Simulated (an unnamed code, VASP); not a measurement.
# One calculation of Ba2Y, two programs

```
Ba Y
1.0
     0.00000    4.47380    4.47380
     4.47380    0.00000    4.47380
     4.47380    4.47380    0.00000
Ba Y
2 1
Direct
  0.25000 0.25000 0.25000
  0.75000 0.75000 0.75000
  0.00000 0.00000 0.00000
```

Alike in both runs: functional PBE; k mesh 4 × 4 × 4; occupations gaussian, width 0.1 eV; no spin polarisation.

The unnamed code relaxed the structure, and its values are those at the end. VASP's run is a single point on that final structure, the one shown.

|  | VASP | unnamed code |
| --- | --- | --- |
| version | VASP 6.6.1 | unnamed code |
| potentials or method | VASP PAW PBE potentials, release 64 (Ba_sv, Y_sv) | scalar-relativistic, plane waves, PAW |
| plane-wave cutoff (eV) | 520 | 420 |
| valence electrons in the cell | 31 | 31 |

VASP gave:

- gap on the k mesh at the Fermi level (eV): none
- pressure (GPa): 0.3

Estimate the unnamed code's values.

gap on the k mesh at the Fermi level (eV): none; pressure (GPa): 0.2.

A gap of «none» marks a metal or a gap that the smearing closes. With one functional, cell and mesh, what is left measures potentials, basis and numerics.

Spin-orbit coupling is off throughout.

Run times:

- unnamed code: 7.2 s of wall time on 1 thread of an Intel Xeon 6975P-C (Granite Rapids), started by `dft run input.yaml --threads 1 --pin off --max-ram 2560MiB --backend cpu --events-out ev --progress --plain --runs-dir out`.

Each run was timed once on a shared host, so it is rough. The unnamed code's time covers its whole relaxation, of 8 steps. The unnamed code was a development build.
